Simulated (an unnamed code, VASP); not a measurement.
Two plane-wave programs on Sb

INCAR

```
  PREC = Accurate
  ENCUT = 520
  EDIFF = 1E-6
  ISMEAR = 0
  SIGMA = 0.1
  LREAL = False
  LASPH = True
  NELM = 60
  ALGO = Normal
  ISIF = 2
  LWAVE = False
  LCHARG = False
  GGA = CA
  NBANDS = 8
```

File KPOINTS:

```
regular mesh
0
Gamma
  6 6 6
```

POSCAR

```
Sb
1.0
    3.0833436100      0.0000000000      0.0000000000
    0.0000000000      3.0833436100      0.0000000000
    0.0000000000      0.0000000000      3.0833436100
Sb
1
Direct
    0.0000000000      0.0000000000      0.0000000000
```

Input for the unnamed code:

```yaml
crystal:
  lattice:
    - [3.08334361, 0.0, 0.0]
    - [0.0, 3.08334361, 0.0]
    - [0.0, 0.0, 3.08334361]
  atoms:
    - { symbol: Sb, position: [0.0, 0.0, 0.0] }
basis:
  ecutwfc: 420
kpoints:
  mp_grid: { grid: [6, 6, 6] }
hamiltonian:
  xc: lda
  pseudopotentials: { kind: paw, paw: { folder: soft_1 } }
scf:
  occupations: { method: gaussian, width: 0.1 }
output:
  forces: true
  stress: true
  eigenvalues: true
```

Alike in both runs: task single point; functional LDA; k mesh 6 × 6 × 6; occupations gaussian, width 0.1 eV; no spin polarisation.

|  | VASP | unnamed code |
| --- | --- | --- |
| version | VASP 6.6.1 | unnamed code |
| potentials or method | VASP PAW LDA potentials, release 64 (Sb), cutoff 520 eV | scalar-relativistic, plane waves, PAW |
| valence electrons in the cell | 5 | 15 |

```csv
,VASP,unnamed code,unnamed code less VASP
gap on the k mesh at the Fermi level (eV),none,none,-
pressure (GPa),-1.8,-1.8,-0.05
```

LDA's correlation is that of Perdew and Zunger in VASP and of Perdew and Wang (1992) in the unnamed code. A gap of «none» marks a metal or a gap that the smearing closes. VASP's potentials hold 5 valence electrons a cell and the unnamed code's 15, so a difference there can come from the potentials and not from the codes.

Spin-orbit coupling is off throughout.

How long it took:

- unnamed code: 0.36 s of wall time on 4 threads of an AMD EPYC 7R43 (Zen 3), started by `dft run input.yaml --threads 4 --pin off --max-ram 10240MiB --backend cpu --events-out ev --progress --plain --runs-dir out`.

Each time is that of a single run on a shared host, so it is rough. A time includes anything else that the run computed. The unnamed code was a development build. These times show the scale of the cost.
